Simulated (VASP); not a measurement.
Mg:

```xyz
2
Lattice="3.2093 0.0000 0.0000 -1.6046 2.7793 0.0000 0.0000 0.0000 5.2103" Properties=species:S:1:pos:R:3 pbc="T T T"
Mg    0.0000    1.8529    1.3026
Mg    1.6047    0.9264    3.9077
```

| Quantity | Value |
| --- | --- |
| Program | VASP 6.6.1 |
| Task | relaxation of cell and atoms |
| Functional | PBEsol |
| Potentials or basis | VASP PAW PBE potentials, release 64 (Mg) |
| Cutoff | 600 eV |
| k mesh | 12 × 12 × 8 |
| Occupations | gaussian, width 0.1 eV |
| Spin | no spin polarisation |

At the start: pressure -1.2 GPa; volume 23.24 Å³/atom.

Question: Where does the relaxation end?

Answer: Over 8 steps the energy falls by 3.8 meV/atom and the volume is 22.47 Å³/atom (-3.3 %); space group P6_3/mmc (No. 194, to 0.1 Å) before and after.

Step by step:
| step | energy change (eV) | largest force (eV/Å) | pressure (GPa) | volume (Å³) |
| --- | --- | --- | --- | --- |
| 1 | 0.0000 | 0.0000 | -1.21 | 46.47 |
| 2 | -0.0066 | 0.0000 | -0.32 | 45.31 |
| 3 | -0.0073 | 0.0000 | 0.07 | 44.84 |
| 4 | -0.0073 | 0.0000 | 0.10 | 44.81 |
| 5 | -0.0076 | 0.0000 | 0.07 | 44.84 |
| 6 | -0.0077 | 0.0000 | 0.04 | 44.88 |
| 7 | -0.0077 | 0.0000 | 0.04 | 44.88 |
| 8 | -0.0077 | 0.0000 | 0.00 | 44.93 |

Final structure:
```
Mg
1.0
     3.19192    0.00000    0.00000
    -1.59596    2.76428    0.00000
     0.00000    0.00000    5.09265
Mg
2
Direct
  0.33333 0.66667 0.25000
  0.66667 0.33333 0.75000
```

Caveat: the PAW data sets were made with another functional, which shifts forces and pressure a little.

Time and hardware: the PBEsol cell relaxation behind this (2 atoms in its input) took 70 s (wall time) on one MPI rank of Intel Xeon 8481C. Command: `mpirun -np 1 vasp_std > vasp.out`. The host was shared, so the time is rough.
